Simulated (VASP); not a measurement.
# Ta5Ti3 (Pm-3m) in VASP: a series of runs

Ta5Ti3 is run at these levels: PBE; tasks: single point.

Everything below comes from runs of VASP 6.6.1. Logs are shortened: lines on timing, memory, paths and dates and some standing lists are left out, and cuts for length are marked.

## 1. The cell of the first run

It takes space group Pm-3m (No. 221, cubic). Conventional cell: a = 5.411 Å, b = 5.411 Å, c = 5.411 Å, α = 90.00°, β = 90.00°, γ = 90.00°. Ti (site symmetry 4/mmm) has 6 Ta at 2.71 Å within 3.6 Å. Ta (site symmetry 4/mmm) has 4 Ti at 2.71 Å and 2 Ta at 2.71 Å within 3.6 Å. Ta (site symmetry m-3m) has 6 Ti at 2.71 Å within 3.6 Å. Within 3.6 Å of Ta (site symmetry m-3m) lie 6 Ta at 2.71 Å.

The cell was generated, and may not be a known phase.

## 2. Single point, PBE

INCAR

```
SYSTEM = Ta5Ti3
  PREC = Accurate
  ENCUT = 500
  EDIFF = 1E-6
  ISMEAR = 0
  SIGMA = 0.2
  LREAL = .False.
  LASPH = .True.
  NELM = 120
  ALGO = Normal
  ISIF = 2
  LWAVE = .False.
  LCHARG = .False.
  GGA = PE
  NBANDS = 56
  GGA_COMPAT = .False.
```

KPOINTS

```
Automatic mesh
0
Gamma
  3 3 3
  0 0 0
```

POSCAR

```
Ta5Ti3
1.0
    5.4113925018      0.0000000000      0.0000000000
    0.0000000000      5.4113925018      0.0000000000
    0.0000000000      0.0000000000      5.4113925018
Ti Ta
3 5
Direct
    0.0000000000      0.5000000000      0.5000000000
    0.5000000000      0.0000000000      0.5000000000
    0.5000000000      0.5000000000      0.0000000000
    0.5000000000      0.0000000000      0.0000000000
    0.0000000000      0.5000000000      0.0000000000
    0.0000000000      0.0000000000      0.5000000000
    0.5000000000      0.5000000000      0.5000000000
    0.0000000000      0.0000000000      0.0000000000
```

Potentials or basis: VASP PAW PBE potentials, release 64 (Ti_sv, Ta_pv).

Command:

```bash
> cat potpaw_PBE.64/Ti_sv/POTCAR potpaw_PBE.64/Ta_pv/POTCAR > POTCAR
> mpirun -np 1 vasp_std > vasp.out
```

OUTCAR:

```text
SYSTEM = Ta5Ti3
   PREC = Accurate
   ENCUT = 500
   EDIFF = 1E-6
   ISMEAR = 0
   LREAL = .False.
   LASPH = .True.
   NELM = 120
   ISIF = 2
   GGA = PE

 ion  position               nearest neighbor table
   1  0.000  0.500  0.500-   5 2.71   6 2.71   7 2.71   5 2.71   6 2.71   7 2.71
   2  0.500  0.000  0.500-   4 2.71   6 2.71   7 2.71   4 2.71   7 2.71   6 2.71
   3  0.500  0.500  0.000-   4 2.71   5 2.71   7 2.71   7 2.71   4 2.71   5 2.71
   4  0.500  0.000  0.000-   2 2.71   3 2.71   8 2.71   2 2.71   3 2.71   8 2.71
   5  0.000  0.500  0.000-   1 2.71   3 2.71   8 2.71   1 2.71   8 2.71   3 2.71
   6  0.000  0.000  0.500-   1 2.71   2 2.71   8 2.71   8 2.71   1 2.71   2 2.71
   7  0.500  0.500  0.500-   1 2.71   2 2.71   3 2.71   3 2.71   2 2.71   1 2.71
   8  0.000  0.000  0.000-   4 2.71   5 2.71   6 2.71   6 2.71   5 2.71   4 2.71

  LATTYP: Found a simple cubic cell.
 ALAT       =     5.4113925018

  Lattice vectors:

 A1 = (   5.4113925018,   0.0000000000,   0.0000000000)
 A2 = (   0.0000000000,   5.4113925018,   0.0000000000)
 A3 = (   0.0000000000,   0.0000000000,   5.4113925018)

Analysis of symmetry for initial positions (statically):
=====================================================================
 Subroutine PRICEL returns:
 Original cell was already a primitive cell.

 Routine SETGRP: Setting up the symmetry group for a
 simple cubic supercell.

 Subroutine GETGRP returns: Found 48 space group operations
 (whereof 48 operations were pure point group operations)
 out of a pool of 48 trial point group operations.

The static configuration has the point symmetry O_h .

Analysis of symmetry for dynamics (positions and initial velocities):
=====================================================================
 Subroutine PRICEL returns:
 Original cell was already a primitive cell.

 Routine SETGRP: Setting up the symmetry group for a
 simple cubic supercell.

 Subroutine GETGRP returns: Found 48 space group operations
 (whereof 48 operations were pure point group operations)
 out of a pool of 48 trial point group operations.

The dynamic configuration has the point symmetry O_h .

 Subroutine INISYM returns: Found 48 space group operations
 (whereof 48 operations are pure point group operations),
 and found     1 'primitive' translations

----------------------------------------------------------------------------------------

                                     Primitive cell

  volume of cell :     158.4627

  direct lattice vectors                    reciprocal lattice vectors
     5.411392502  0.000000000  0.000000000     0.184795318  0.000000000  0.000000000
     0.000000000  5.411392502  0.000000000     0.000000000  0.184795318  0.000000000
     0.000000000  0.000000000  5.411392502     0.000000000  0.000000000  0.184795318

  length of vectors
     5.411392502  5.411392502  5.411392502     0.184795318  0.184795318  0.184795318

  position of ions in fractional coordinates (direct lattice)
     0.000000000  0.500000000  0.500000000
     0.500000000  0.000000000  0.500000000
     0.500000000  0.500000000  0.000000000
     0.500000000  0.000000000  0.000000000
     0.000000000  0.500000000  0.000000000
     0.000000000  0.000000000  0.500000000
     0.500000000  0.500000000  0.500000000
     0.000000000  0.000000000  0.000000000

  ion indices of the primitive-cell ions
   primitive index   ion index
                 1           1
                 2           2
                 3           3
                 4           4
                 5           5
                 6           6
                 7           7
                 8           8

----------------------------------------------------------------------------------------

 KPOINTS: Automatic mesh

Automatic generation of k-mesh.
 Grid dimensions read from file:
 generate k-points for:    3    3    3

 Generating k-lattice:

  Cartesian coordinates                     Fractional coordinates (reciprocal lattice)
     0.061598439  0.000000000  0.000000000     0.333333333  0.000000000  0.000000000
     0.000000000  0.061598439  0.000000000     0.000000000  0.333333333  0.000000000
     0.000000000  0.000000000  0.061598439     0.000000000  0.000000000  0.333333333

  Length of vectors
     0.061598439  0.061598439  0.061598439

  Shift w.r.t. Gamma in fractional coordinates (k-lattice)
     0.000000000  0.000000000  0.000000000

 Subroutine IBZKPT returns following result:
 ===========================================

 Found      4 irreducible k-points:

 Following reciprocal coordinates:
            Coordinates               Weight
  0.000000  0.000000  0.000000      1.000000
  0.333333  0.000000  0.000000      6.000000
  0.333333  0.333333  0.000000     12.000000
  0.333333  0.333333  0.333333      8.000000
   k-points           NKPTS =      4   k-points in BZ     NKDIM =      4   number of bands    NBANDS=     56
   number of dos      NEDOS =    301   number of ions     NIONS =      8
   total plane-waves  NPLWV =  64000
   dimension x,y,z NGX =    40 NGY =   40 NGZ =   40
   dimension x,y,z NGXF=    80 NGYF=   80 NGZF=   80
   ions per type =               3   5
   NGX,Y,Z   is equivalent  to a cutoff of  12.29, 12.29, 12.29 a.u.
   NGXF,Y,Z  is equivalent  to a cutoff of  24.58, 24.58, 24.58 a.u.
 SYSTEM =  Ta5Ti3
   PREC   = accura    normal or accurate (medium, high low for compatibility)
   ISTART =      0    job   : 0-new  1-cont  2-samecut
   ICHARG =      2    charge: 1-file 2-atom 10-const
   ISPIN  =      1    spin polarized calculation?
   LNONCOLLINEAR =      F non collinear calculations
   LSORBIT =      F    spin-orbit coupling
   LASPH  =      T    aspherical Exc in radial PAW
   ENCUT  =  500.0 eV  36.75 Ry    6.06 a.u.   9.87  9.87  9.87*2*pi/ulx,y,z
   NELM   =    120;   NELMIN=  2; NELMDL= -5     # of ELM steps
   EDIFF  = 0.1E-05   stopping-criterion for ELM
   LREAL  =      F    real-space projection
   EDIFFG = 0.1E-04   stopping-criterion for IOM
   NSW    =      0    number of steps for IOM
   IBRION =     -1    ionic relax: 0-MD 1-quasi-New 2-CG
   NFREE  =      0    steps in history (QN), initial steepest desc. (CG)
   ISIF   =      2    stress and relaxation
   ISYM   =      2    0-nonsym 1-usesym 2-fastsym
   POTIM  = 0.5000    time-step for ionic-motion
   TEBEG  =    0.0;   TEEND  =   0.0 temperature during run
   PSTRESS=    0.0 pullay stress
   NELECT =      91.0000    total number of electrons
   NUPDOWN=      -1.0000    fix difference up-down
   EMIN   =  10.00;   EMAX   =-10.00  energy-range for DOS
   EFERMI =   0.00;   METHOD = LEGACY
   ISMEAR =     0;   SIGMA  =   0.20  broadening in eV -4-tet -1-fermi 0-gaus
   EFERMI_NEDOS =   21; number of points for ismear=-14 and -15
   IALGO  =     38    algorithm
   IMIX   =      4    mixing-type and parameters
     AMIX     =   0.40;   BMIX     =  1.00
     AMIX_MAG =   1.60;   BMIX_MAG =  1.00
  volume/ion in A,a.u.               =      19.81       133.67
  Fermi-wavevector in a.u.,A,eV,Ry     =   1.360754  2.571452 25.193244  1.851651
  Thomas-Fermi vector in A             =   2.487389
   LORBIT       =      0    0 simple, 1 ext, 2 COOP (PROOUT), +10 PAW based schemes
   GGA     = PE    functional components
   LHFCALC =     F    Hartree Fock is set to
   AEXX    =    0.0000 exact exchange contribution
   IVDW    =     0    specifies the selected vdW correction
   LEPSILON=     F    determine dielectric tensor
   LRPA    =     F    only Hartree local field effects (RPA)
 non-spin polarized calculation
 Gauss-broadening in eV      SIGMA  =   0.20
  energy-cutoff  :      500.00
  volume of cell :      158.46
 maximum number of plane-waves:      4032
 NGX is ok and might be reduce to    40

 number of electron      91.0000029 magnetization

 Free energy of the ion-electron system (eV)
  ---------------------------------------------------
  ext. energy  EPLUGINS =         0.00000000
  ---------------------------------------------------
  free energy    TOTEN  =       -74.08341008 eV

  energy without entropy =      -73.77328511  energy(sigma->0) =      -73.92834759

 E-fermi :   5.4341     XC(G=0): -11.5707

 val. band max:        5.4167128321   @ k =   0.0000   0.0000   0.0000
 cond. band min:       5.5211839234   @ k =   0.3333   0.3333   0.0000
 fundamental gap:      0.1044710913
 Fermi energy:         5.4340741094

 k-point     1 :       0.0000    0.0000    0.0000
  band No.  band energies     occupation
      1     -50.8611      2.00000
      2     -50.8584      2.00000
      3     -50.8584      2.00000
      4     -28.9531      2.00000
      5     -28.9531      2.00000
      6     -28.9531      2.00000
[... 48 lines left out ...]
     55       8.5143      0.00000
     56       8.5143      0.00000

 k-point     2 :       0.3333    0.0000    0.0000
  band No.  band energies     occupation
      1     -50.8609      2.00000
      2     -50.8593      2.00000
      3     -50.8588      2.00000
      4     -28.9433      2.00000
      5     -28.9433      2.00000
      6     -28.6688      2.00000
[... 48 lines left out ...]
     55       8.2509      0.00000
     56       8.2509      0.00000

 k-point     3 :       0.3333    0.3333    0.0000
  band No.  band energies     occupation
      1     -50.8607      2.00000
      2     -50.8598      2.00000
      3     -50.8595      2.00000
      4     -28.9338      2.00000
      5     -28.6635      2.00000
      6     -28.6495      2.00000
[... 48 lines left out ...]
     55       7.9113      0.00000
     56       7.9631      0.00000

 k-point     4 :       0.3333    0.3333    0.3333
  band No.  band energies     occupation
      1     -50.8608      2.00000
      2     -50.8601      2.00000
      3     -50.8601      2.00000
      4     -28.6599      2.00000
      5     -28.6365      2.00000
      6     -28.6365      2.00000
[... 48 lines left out ...]
     55       7.2067      0.00000
     56       7.2771      0.00000

------------------------ aborting loop because EDIFF is reached ----------------------------------------

  FORCE on cell =-STRESS in cart. coord.  units (eV):
  Direction    XX          YY          ZZ          XY          YZ          ZX
  --------------------------------------------------------------------------------------
  -------------------------------------------------------------------------------------
  Total        0.0454622      0.0454622      0.0454622      0.0000000     -0.0000000      0.0000000
  in kB        0.4596575      0.4596575      0.4596575      0.0000000     -0.0000000      0.0000000
  external PRESSURE =       0.4596575 kB  Pullay stress =       0.0000000 kB

 VOLUME and BASIS-vectors are now :
 -----------------------------------------------------------------------------
  energy-cutoff  :      500.00
  volume of cell :      158.46
      direct lattice vectors                 reciprocal lattice vectors
     5.411392502  0.000000000  0.000000000     0.184795318  0.000000000  0.000000000
     0.000000000  5.411392502  0.000000000     0.000000000  0.184795318  0.000000000
     0.000000000  0.000000000  5.411392502     0.000000000  0.000000000  0.184795318

 POSITION                                       TOTAL-FORCE (eV/Angst)
 -----------------------------------------------------------------------------------
      0.00000      2.70570      2.70570         0.000000      0.000000      0.000000
      2.70570      0.00000      2.70570         0.000000      0.000000      0.000000
      2.70570      2.70570      0.00000         0.000000      0.000000      0.000000
      2.70570      0.00000      0.00000         0.000000      0.000000      0.000000
      0.00000      2.70570      0.00000         0.000000      0.000000      0.000000
      0.00000      0.00000      2.70570         0.000000      0.000000      0.000000
      2.70570      2.70570      2.70570         0.000000      0.000000      0.000000
      0.00000      0.00000      0.00000         0.000000      0.000000      0.000000
 -----------------------------------------------------------------------------------
    total drift:                                0.000000      0.000000     -0.000000

  FREE ENERGIE OF THE ION-ELECTRON SYSTEM (eV)
  ---------------------------------------------------
  free  energy   TOTEN  =       -74.0834100753 eV

  energy  without entropy=      -73.7732851126  energy(sigma->0) =      -73.92834759
```

It took 66 s on 1 thread of Intel Xeon 8481C, shared host; peak memory 0.24 GiB.

Results:

```yaml
Free_energy: -74.0834 eV
Pressure: 0.0 GPa
Band_gap_on_the_k_mesh: zero (an odd number of electrons rules out a gap without spin polarisation)
```

Caveat: the k points lie up to 0.39 Å⁻¹ apart, too coarse for converged energies and pressures of a metal; spin-orbit coupling is left out, which moves the levels of the heavy elements.

(Continued in part 2 of 2.)

The gap in the log of VASP goes by the Fermi energy; the results here count the filled bands.